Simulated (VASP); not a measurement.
Set up this calculation in VASP 6.6.1, as the native input.

```yaml
Task: single point
Functional: PBE
Potentials_or_basis: VASP PAW PBE potentials, release 64 (Al, N)
Cutoff: 520 eV
k_mesh: 2 × 2 × 2
Occupations: gaussian, width 0.02 eV
Spin: no spin polarisation
Dipole_correction: no
Further_INCAR_settings: ALGO = Normal; EDIFF = 1e-06; NBANDS = 42
```

The structure of Al8N7 (a cell with a defect) lies in POSCAR:

```
Al8N7
1.0
    0.0000000000      4.3679871200      4.3679871200
    4.3679871200      0.0000000000      4.3679871200
    4.3679871200      4.3679871200      0.0000000000
Al N
8 7
Direct
   -0.0005353548     -0.0005353548     -0.0005353548
   -0.0005353548     -0.0005353548      0.5016060643
   -0.0005353548      0.5016060643     -0.0005353548
    0.0053373790      0.4982208737      0.4982208737
    0.5016060643     -0.0005353548     -0.0005353548
    0.4982208737      0.0053373790      0.4982208737
    0.4982208737      0.4982208737      0.0053373790
    0.4982208737      0.4982208737      0.4982208737
    0.3743513406      0.3743513406      0.8756486594
    0.3743513406      0.8756486594      0.3743513406
    0.3743513406      0.8756486594      0.8756486594
    0.8756486594      0.3743513406      0.3743513406
    0.8756486594      0.3743513406      0.8756486594
    0.8756486594      0.8756486594      0.3743513406
    0.8750000000      0.8750000000      0.8750000000
```

One way to write it, as run:

INCAR

```
SYSTEM = Al8N7
ALGO = Normal ; EDIFF = 1E-6
ENCUT = 520 ; GGA = PE
GGA_COMPAT = .FALSE. ; ISIF = 2
ISMEAR = 0 ; LASPH = .TRUE.
LCHARG = .FALSE. ; LREAL = .FALSE.
LWAVE = .FALSE. ; NBANDS = 42
NELM = 120 ; PREC = Accurate
SIGMA = 0.02
```

KPOINTS

```
k-points
0
G
  2 2 2
  0 0 0
```

Potentials or basis: VASP PAW PBE potentials, release 64 (Al, N).

Command:

```sh
$ cat potpaw_PBE.64/Al/POTCAR potpaw_PBE.64/N/POTCAR > POTCAR
$ mpirun -np 1 vasp_std > vasp.out
```

It gave:

| Item | Value |
| --- | --- |
| Pressure | 3.1 GPa |
| Largest force | 0.014 eV/Å |
| Band gap on the k mesh | zero (an odd number of electrons rules out a gap without spin polarisation) |

Caveat: the k points lie up to 0.62 Å⁻¹ apart, too coarse for converged energies and pressures of a metal; an odd number of electrons without spin polarisation forces a metal; a magnetic or distorted state may lie lower.

It took 47 s on 1 thread of AMD EPYC 7R13 Processor (Zen 3) (shared host), peak memory 0.27 GiB.
